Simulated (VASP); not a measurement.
Input of a VASP 6.6.1 run:

File INCAR:

```
SYSTEM = Y
ALGO = Normal ; EDIFF = 1E-7
ENCUT = 520 ; GGA = PE
ISIF = 2 ; ISMEAR = -1
ISPIN = 2 ; LASPH = .TRUE.
LCHARG = .TRUE. ; LELF = .TRUE.
LMAXMIX = 4 ; LORBIT = 11
LREAL = .FALSE. ; LVHAR = .TRUE.
LWAVE = .FALSE. ; MAGMOM = 1 1 1 1
NBANDS = 34 ; NELM = 150
PREC = Accurate ; SIGMA = 0.05
```

File KPOINTS:

```
k-points
0
G
  10 10 3
  0 0 0
```

File POSCAR:

```
Y
1.0
    3.6018827890      0.0000000000      0.0000000000
   -1.8009413945      3.1193219967      0.0000000000
    0.0000000000      0.0000000000     11.5531338631
Y
4
Direct
    0.0000000000      0.0000000000      0.0000000000
    0.0000000000      0.0000000000      0.5000000000
    0.3333333333      0.6666666667      0.2500000000
    0.6666666667      0.3333333333      0.7500000000
```

Potentials or basis: VASP PAW PBE potentials, release 64 (Y_sv).

The run is started by

```console
$ cat potpaw_PBE.64/Y_sv/POTCAR > POTCAR
$ mpirun -np 1 vasp_std > vasp.out
```

(1) What does it give for the net moment?

(2) Estimate the band gap on the k mesh.

(3) Estimate the pressure.

Answers

(1) 0.00 μB per cell.

(2) zero (filled and empty bands overlap).

(3) -0.1 GPa.

The PBE single point behind this (4 atoms in its input) needed 7.5 min on one MPI rank of Intel Xeon Platinum 8488C (Sapphire Rapids). The host was shared with other jobs, which can slow a run.
